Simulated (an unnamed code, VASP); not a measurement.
## BiP2: VASP beside the unnamed code

```
Bi P
1.0
     1.93061    1.11464    4.95118
    -1.93061    1.11464    4.95118
     0.00000   -2.22928    4.95118
Bi P
1 2
Direct
  0.00000 0.00000 0.00000
  0.41606 0.41606 0.41606
  0.58394 0.58394 0.58394
```

Alike in both runs: task single point; functional PBE; k mesh 6 × 6 × 6; occupations gaussian, width 0.1 eV; no spin polarisation.

|  | VASP | unnamed code |
| --- | --- | --- |
| version | VASP 6.6.1 | unnamed code |
| potentials or method | VASP PAW PBE potentials, release 64 (Bi_d, P) | scalar-relativistic, plane waves, PAW |
| plane-wave cutoff (eV) | 520 | 420 |
| valence electrons in the cell | 25 | 25 |

```tsv
	VASP	unnamed code	unnamed code less VASP
gap on the k mesh at the Fermi level (eV)	none	none	-
pressure (GPa)	26.5	26.6	+0.09
traceless stress, the component that is largest in VASP (GPa)	-14.07	-14.03	+0.037
rms of the force components (eV/Å)	2.172	2.172	-0.0005
```

Atom by atom the forces differ by 0.001 eV/Å (rms over components). A gap of «none» marks a metal or a gap that the smearing closes. With one functional, cell and mesh, what is left measures potentials, basis and numerics.

Neither program's run includes spin-orbit coupling.

Time and hardware:

- unnamed code: 5.9 s of wall time on 1 thread of an Intel Xeon Platinum 8259CL (Skylake/Cascade Lake), started by `dft run input.yaml --threads 1 --pin off --max-ram 2560MiB --backend cpu --events-out ev --progress --plain --runs-dir out`.

Each run was timed once on a host shared with other jobs, which can slow it. A time includes anything else that the run computed. The unnamed code was a development build. These times show the scale of the cost.
